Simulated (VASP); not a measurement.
# Al32C (a cell with a defect) in VASP: single point with PBE

Aim: the single point of Al32C (a cell with a defect) with PBE.

Everything below comes from runs of VASP 6.6.1. Logs are shortened: lines on timing, memory, paths and dates and some standing lists are left out, and cuts for length are marked.

### Step 1. The cell of the first run

The cell holds a defect, 33 atoms: a = 8.100 Å, b = 8.100 Å, c = 8.100 Å, α = 90.00°, β = 90.00°, γ = 90.00°.

### Step 2. Single point, PBE

INCAR reads:

```
PREC = Accurate
ENCUT = 520
EDIFF = 1E-6
ISMEAR = -1
SIGMA = 0.1
LREAL = Auto
LASPH = True
NELM = 120
ALGO = Normal
ISIF = 2
LWAVE = False
LCHARG = False
GGA = PE
NBANDS = 72
GGA_COMPAT = False
```

KPOINTS reads:

```
regular mesh
0
Gamma
  3 3 3
```

POSCAR reads:

```
Al32C
1.0
    8.1000000000      0.0000000000      0.0000000000
    0.0000000000      8.1000000000      0.0000000000
    0.0000000000      0.0000000000      8.1000000000
Al C
32 1
Direct
    0.5000000000      0.0000000000      0.0000000000
    0.7500000000      0.2500000000      0.0000000000
    0.7500000000      0.0000000000      0.2500000000
    0.0000000000      0.0000000000      0.0000000000
    0.2500000000      0.2500000000      0.0000000000
    0.5000000000      0.5000000000      0.0000000000
    0.7500000000      0.7500000000      0.0000000000
    0.2500000000      0.0000000000      0.2500000000
    0.5000000000      0.2500000000      0.2500000000
    0.7500000000      0.5000000000      0.2500000000
    0.5000000000      0.0000000000      0.5000000000
    0.7500000000      0.2500000000      0.5000000000
    0.7500000000      0.0000000000      0.7500000000
    0.0000000000      0.5000000000      0.0000000000
    0.2500000000      0.7500000000      0.0000000000
    0.0000000000      0.2500000000      0.2500000000
    0.2500000000      0.5000000000      0.2500000000
    0.5000000000      0.7500000000      0.2500000000
    0.0000000000      0.0000000000      0.5000000000
    0.2500000000      0.2500000000      0.5000000000
    0.5000000000      0.5000000000      0.5000000000
    0.7500000000      0.7500000000      0.5000000000
    0.2500000000      0.0000000000      0.7500000000
    0.5000000000      0.2500000000      0.7500000000
    0.7500000000      0.5000000000      0.7500000000
    0.0000000000      0.7500000000      0.2500000000
    0.0000000000      0.5000000000      0.5000000000
    0.2500000000      0.7500000000      0.5000000000
    0.0000000000      0.2500000000      0.7500000000
    0.2500000000      0.5000000000      0.7500000000
    0.5000000000      0.7500000000      0.7500000000
    0.0000000000      0.7500000000      0.7500000000
    0.7567911111      1.0027130864      1.0046728395
```

Potentials or basis: VASP PAW PBE potentials, release 64 (Al, C).

Started as:

```bash
> cat potpaw_PBE.64/Al/POTCAR potpaw_PBE.64/C/POTCAR > POTCAR
> mpirun -np 1 vasp_std > vasp.out
```

OUTCAR:

```text
PREC = Accurate
   ENCUT = 520
   EDIFF = 1E-6
   ISMEAR = -1
   LREAL = Auto
   LASPH = True
   NELM = 120
   ISIF = 2
   GGA = PE

 ion  position               nearest neighbor table
   1  0.500  0.000  0.000-  33 2.08   3 2.86   5 2.86   7 2.86   8 2.86   9 2.86  13 2.86  15 2.86
                            18 2.86  23 2.86  24 2.86  31 2.86   2 2.86
   2  0.750  0.250  0.000-  33 2.00   3 2.86   4 2.86   6 2.86   9 2.86  10 2.86  13 2.86  14 2.86
                            16 2.86  24 2.86  25 2.86  29 2.86   1 2.86
   3  0.750  0.000  0.250-  33 1.99   2 2.86   4 2.86   7 2.86   9 2.86  11 2.86  12 2.86  16 2.86
                            18 2.86  19 2.86  22 2.86  26 2.86   1 2.86
   4  0.000  0.000  0.000-  33 1.97   3 2.86   5 2.86   7 2.86   8 2.86  13 2.86  15 2.86  16 2.86
                            23 2.86  26 2.86  29 2.86  32 2.86   2 2.86
   5  0.250  0.250  0.000-   1 2.86   4 2.86   6 2.86   8 2.86   9 2.86  14 2.86  16 2.86  17 2.86
                            23 2.86  24 2.86  29 2.86  30 2.86
   6  0.500  0.500  0.000-   2 2.86   5 2.86   7 2.86   9 2.86  10 2.86  15 2.86  17 2.86  18 2.86
                            24 2.86  25 2.86  30 2.86  31 2.86
   7  0.750  0.750  0.000-  33 2.05   3 2.86   4 2.86   6 2.86  10 2.86  13 2.86  14 2.86  18 2.86
                            25 2.86  26 2.86  31 2.86  32 2.86   1 2.86
   8  0.250  0.000  0.250-   1 2.86   4 2.86   5 2.86   9 2.86  11 2.86  15 2.86  16 2.86  18 2.86
                            19 2.86  20 2.86  26 2.86  28 2.86
   9  0.500  0.250  0.250-   1 2.86   2 2.86   3 2.86   5 2.86   6 2.86   8 2.86  10 2.86  11 2.86
[... 32 lines left out ...]
                            27 2.86  29 2.86  31 2.86  32 2.86
  26  0.000  0.750  0.250-   3 2.86   4 2.86   7 2.86   8 2.86  10 2.86  14 2.86  15 2.86  17 2.86
                            19 2.86  22 2.86  27 2.86  28 2.86
  27  0.000  0.500  0.500-  10 2.86  12 2.86  16 2.86  17 2.86  20 2.86  22 2.86  25 2.86  26 2.86
                            28 2.86  29 2.86  30 2.86  32 2.86
  28  0.250  0.750  0.500-   8 2.86  11 2.86  17 2.86  18 2.86  19 2.86  21 2.86  23 2.86  26 2.86
                            27 2.86  30 2.86  31 2.86  32 2.86
  29  0.000  0.250  0.750-   2 2.86   4 2.86   5 2.86  12 2.86  13 2.86  14 2.86  19 2.86  20 2.86
                            23 2.86  25 2.86  27 2.86  30 2.86
  30  0.250  0.500  0.750-   5 2.86   6 2.86  14 2.86  15 2.86  20 2.86  21 2.86  24 2.86  27 2.86
                            28 2.86  29 2.86  31 2.86  32 2.86
  31  0.500  0.750  0.750-   1 2.86   6 2.86   7 2.86  11 2.86  13 2.86  15 2.86  21 2.86  22 2.86
                            23 2.86  25 2.86  28 2.86  30 2.86
  32  0.000  0.750  0.750-   4 2.86   7 2.86  13 2.86  14 2.86  15 2.86  19 2.86  22 2.86  23 2.86
                            25 2.86  27 2.86  28 2.86  30 2.86
  33  0.757  0.003  0.005-   4 1.97   3 1.99   2 2.00   7 2.05  13 2.06   1 2.08

  LATTYP: Found a simple cubic cell.
 ALAT       =     8.1000000000

  Lattice vectors:

 A1 = (   8.1000000000,   0.0000000000,   0.0000000000)
 A2 = (   0.0000000000,   8.1000000000,   0.0000000000)
 A3 = (   0.0000000000,   0.0000000000,   8.1000000000)

Analysis of symmetry for initial positions (statically):
[... 194 lines left out ...]
   IMIX   =      4    mixing-type and parameters
     AMIX     =   0.40;   BMIX     =  1.00
     AMIX_MAG =   1.60;   BMIX_MAG =  1.00
  volume/ion in A,a.u.               =      16.10       108.68
  Fermi-wavevector in a.u.,A,eV,Ry     =   0.938116  1.772782 11.973962  0.880061
  Thomas-Fermi vector in A             =   2.065295
   LORBIT       =      0    0 simple, 1 ext, 2 COOP (PROOUT), +10 PAW based schemes
   GGA     = PE    functional components
   LHFCALC =     F    Hartree Fock is set to
   AEXX    =    0.0000 exact exchange contribution
   IVDW    =     0    specifies the selected vdW correction
   LEPSILON=     F    determine dielectric tensor
   LRPA    =     F    only Hartree local field effects (RPA)
 non-spin polarized calculation
  energy-cutoff  :      520.00
  volume of cell :      531.44
 maximum number of plane-waves:     14358
   NGX = 31   NGY = 31   NGZ = 31

 number of electron     100.0000000 magnetization

 number of electron      99.9999999 magnetization

 Free energy of the ion-electron system (eV)
  ---------------------------------------------------
  ext. energy  EPLUGINS =         0.00000000
  ---------------------------------------------------
  free energy    TOTEN  =      -128.01630966 eV

  energy without entropy =     -127.62255258  energy(sigma->0) =     -127.81943112

 E-fermi :   8.0245     XC(G=0): -10.2396

 val. band max:        7.9659578493   @ k =   0.3333   0.0000   0.3333
 cond. band min:       8.0837612847   @ k =   0.3333   0.0000   0.0000
 fundamental gap:      0.1178034355
 Fermi energy:         8.0245452865

 k-point     1 :       0.0000    0.0000    0.0000
  band No.  band energies     occupation
      1      -5.4960      2.00000
      2      -2.6838      2.00000
      3      -0.9865      2.00000
      4      -0.9864      2.00000
      5      -0.9861      2.00000
      6      -0.7894      2.00000
[... 899 lines left out ...]
     61       9.8098      0.00000
     62       9.8871      0.00000
 [bands above 62 left out]

------------------------ aborting loop because EDIFF is reached ----------------------------------------

  FORCE on cell =-STRESS in cart. coord.  units (eV):
  Direction    XX          YY          ZZ          XY          YZ          ZX
  --------------------------------------------------------------------------------------
  -------------------------------------------------------------------------------------
  Total        2.2380237      2.0311836      2.1054718     -0.0297093     -0.0190660     -0.0502066
  in kB        6.7471477      6.1235702      6.3475328     -0.0895671     -0.0574798     -0.1513619
  external PRESSURE =       6.4060836 kB  Pullay stress =       0.0000000 kB

 VOLUME and BASIS-vectors are now :
 -----------------------------------------------------------------------------
  energy-cutoff  :      520.00
  volume of cell :      531.44
      direct lattice vectors                 reciprocal lattice vectors
     8.100000000  0.000000000  0.000000000     0.123456790  0.000000000  0.000000000
     0.000000000  8.100000000  0.000000000     0.000000000  0.123456790  0.000000000
     0.000000000  0.000000000  8.100000000     0.000000000  0.000000000  0.123456790

 POSITION                                       TOTAL-FORCE (eV/Angst)
 -----------------------------------------------------------------------------------
      4.05000      0.00000      0.00000        -0.459488     -0.010488     -0.018061
      6.07500      2.02500      0.00000        -0.038476      0.930733     -0.026478
      6.07500      0.00000      2.02500        -0.042065     -0.016802      1.060842
      0.00000      0.00000      0.00000         1.217062     -0.018562     -0.031973
      2.02500      2.02500      0.00000        -0.013980      0.064410      0.003207
      4.05000      4.05000      0.00000        -0.057607     -0.005293      0.003126
[... 25 lines left out ...]
      0.00000      6.07500      6.07500         0.121696     -0.140385     -0.144642
      6.13001      0.02198      0.03785        -0.660751     -0.257472     -0.447446
 -----------------------------------------------------------------------------------
    total drift:                                0.001895      0.000899      0.001626

  FREE ENERGIE OF THE ION-ELECTRON SYSTEM (eV)
  ---------------------------------------------------
  free  energy   TOTEN  =      -128.0163096559 eV

  energy  without entropy=     -127.6225525789  energy(sigma->0) =     -127.81943112
```

OSZICAR:

```text
N       E                     dE             d eps       ncg     rms          rms(c)
DAV:   1     0.152690745691E+03    0.15269E+03   -0.35721E+04  2016   0.113E+03
DAV:   2    -0.112177530109E+03   -0.26487E+03   -0.24949E+03  2400   0.150E+02
DAV:   3    -0.131515643167E+03   -0.19338E+02   -0.18648E+02  2520   0.338E+01
DAV:   4    -0.131993269251E+03   -0.47763E+00   -0.47460E+00  2376   0.574E+00
DAV:   5    -0.131999358831E+03   -0.60896E-02   -0.60861E-02  2400   0.737E-01    0.115E+01
DAV:   6    -0.127651641730E+03    0.43477E+01   -0.12145E+01  2840   0.131E+01    0.524E+00
DAV:   7    -0.128258408347E+03   -0.60677E+00   -0.10457E+01  2136   0.712E+00    0.389E+00
DAV:   8    -0.128077348908E+03    0.18106E+00   -0.11031E+00  2616   0.293E+00    0.235E+00
DAV:   9    -0.128030166851E+03    0.47182E-01   -0.28161E-01  2200   0.154E+00    0.805E-01
DAV:  10    -0.128016165281E+03    0.14002E-01   -0.36468E-02  2656   0.523E-01    0.555E-01
DAV:  11    -0.128017250893E+03   -0.10856E-02   -0.28926E-02  2376   0.432E-01    0.241E-01
DAV:  12    -0.128016431471E+03    0.81942E-03   -0.13761E-03  2312   0.100E-01    0.955E-02
DAV:  13    -0.128016310716E+03    0.12075E-03   -0.64574E-04  2272   0.578E-02    0.308E-02
DAV:  14    -0.128016308858E+03    0.18577E-05   -0.10198E-04  2288   0.290E-02    0.593E-03
DAV:  15    -0.128016309656E+03   -0.79764E-06   -0.18263E-06  1824   0.550E-03
   1 F= -.12801631E+03 E0= -.12781943E+03  d E =-.393757E+00
```

stdout:

```text
POSCAR found type information on POSCAR AlC
 POSCAR found :  2 types and      33 ions
 scaLAPACK will be used
 LDA part: xc-table for (Slater+PW92), standard interpolation
 POSCAR, INCAR and KPOINTS ok, starting setup
 FFT: planning ... GRIDC
 FFT: planning ... GRID_SOFT
 FFT: planning ... GRID
 WAVECAR not read
 entering main loop
```

Wall time 12 min (1 thread of Intel Xeon 8259CL, shared host); peak memory 0.66 GiB.

Results:

```yaml
Free_energy: -128.0163 eV
Pressure: 0.6 GPa
Largest_force: 1.218 eV/Å
Band_gap_on_the_k_mesh: zero (bands 50 and 51 overlap by 0.40 eV)
```

Forces in eV/Å, atoms in the order of the input:
```
Al  -0.459 -0.010 -0.018
Al  -0.038  0.931 -0.026
Al  -0.042 -0.017  1.061
Al   1.217 -0.019 -0.032
Al  -0.014  0.064  0.003
Al  -0.058 -0.005  0.003
Al  -0.031 -0.633 -0.021
Al  -0.014  0.002  0.066
Al  -0.154  0.134  0.130
Al   0.005 -0.006  0.066
Al  -0.058  0.002 -0.009
Al   0.005  0.064 -0.010
Al  -0.028 -0.011 -0.545
Al   0.067 -0.006  0.003
Al  -0.014 -0.060  0.003
Al   0.176  0.185  0.181
Al  -0.003 -0.001 -0.045
Al  -0.134 -0.125  0.111
Al   0.068  0.002 -0.010
Al  -0.003 -0.044 -0.002
Al   0.037 -0.002 -0.003
Al   0.005 -0.060 -0.009
Al  -0.013  0.002 -0.059
Al  -0.120  0.101 -0.116
Al   0.005 -0.005 -0.059
Al   0.156 -0.176  0.160
Al  -0.047 -0.001 -0.002
Al  -0.004  0.040 -0.003
Al   0.141  0.149 -0.165
Al  -0.004 -0.002  0.038
Al  -0.102 -0.094 -0.098
Al   0.122 -0.140 -0.145
C   -0.661 -0.257 -0.447
```

Levels at points of the mesh, in eV from the Fermi level:
```csv
k point,band 48,band 49,band 50,band 51,band 52,band 53
"(0.00, 0.00, 0.00)",0.19,0.19,0.19,0.20,0.20,0.22
```

The gap in the log of VASP goes by the Fermi energy; the results here count the filled bands.